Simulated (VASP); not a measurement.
Wanted: the native input for a VASP 6.6.1 run.

```
Task                   : single point
Functional             : PBEsol
Potentials or basis    : VASP PAW PBE potentials, release 64 (Ac, Br)
Cutoff                 : 520 eV
k mesh                 : 4 × 4 × 4
Occupations            : gaussian, width 0.05 eV
Spin                   : no spin polarisation
Dipole correction      : no
Further INCAR settings : ALGO = Normal; EDIFF = 1e-06; NBANDS = 20
```

The structure of AcBr2 lies in POSCAR:

```
AcBr2
1.0
    2.4405779189      1.4090683185      7.3787862275
   -2.4405779189      1.4090683185      7.3787862275
    0.0000000000     -2.8181366369      7.3787862275
Ac Br
1 2
Direct
    0.0000000000      0.0000000000      0.0000000000
    0.2520000000      0.2520000000      0.2520000000
    0.7480000000      0.7480000000      0.7480000000
```

One way to write it, as run:

INCAR

```
PREC     = Accurate       # precision mode
ENCUT    = 520            # plane-wave cutoff, eV
EDIFF    = 1E-6           # SCF threshold, eV
ISMEAR   = 0              # smearing method
SIGMA    = 0.05           # smearing width, eV
LREAL    = F              # projectors in reciprocal space
LASPH    = T              # aspherical terms in the spheres
NELM     = 100            # most SCF steps
ALGO     = Normal         # electronic algorithm
ISIF     = 2              # what is computed and relaxed
LWAVE    = F              # write WAVECAR
LCHARG   = T              # write CHGCAR
GGA      = PS             # functional
LELF     = T              # ELF
LVHAR    = T            
NBANDS   = 20             # bands
```

KPOINTS

```
Automatic mesh
0
Gamma
  4 4 4
```

Potentials or basis: VASP PAW PBE potentials, release 64 (Ac, Br).

Launch:

```sh
$ cat potpaw_PBE.64/Ac/POTCAR potpaw_PBE.64/Br/POTCAR > POTCAR
$ mpirun -np 1 vasp_std > vasp.out
```

Results of the run:

```
Pressure               : -4.8 GPa
Largest force          : 0.794 eV/Å
Band gap on the k mesh : zero (an odd number of electrons rules out a gap without spin polarisation)
```

Caveat: the k points lie up to 0.38 Å⁻¹ apart, too coarse for converged energies and pressures of a metal; the PAW data sets were made with another functional, which shifts forces and pressure a little; spin-orbit coupling is left out, which moves the levels of the heavy elements; an odd number of electrons without spin polarisation forces a metal; a magnetic or distorted state may lie lower.

Run time: 2.8 min on 1 thread of Intel(R) Xeon(R) Platinum 8259CL CPU @ 2.50GHz (Skylake/Cascade Lake), with other jobs on the host, peak memory 0.5 GiB.
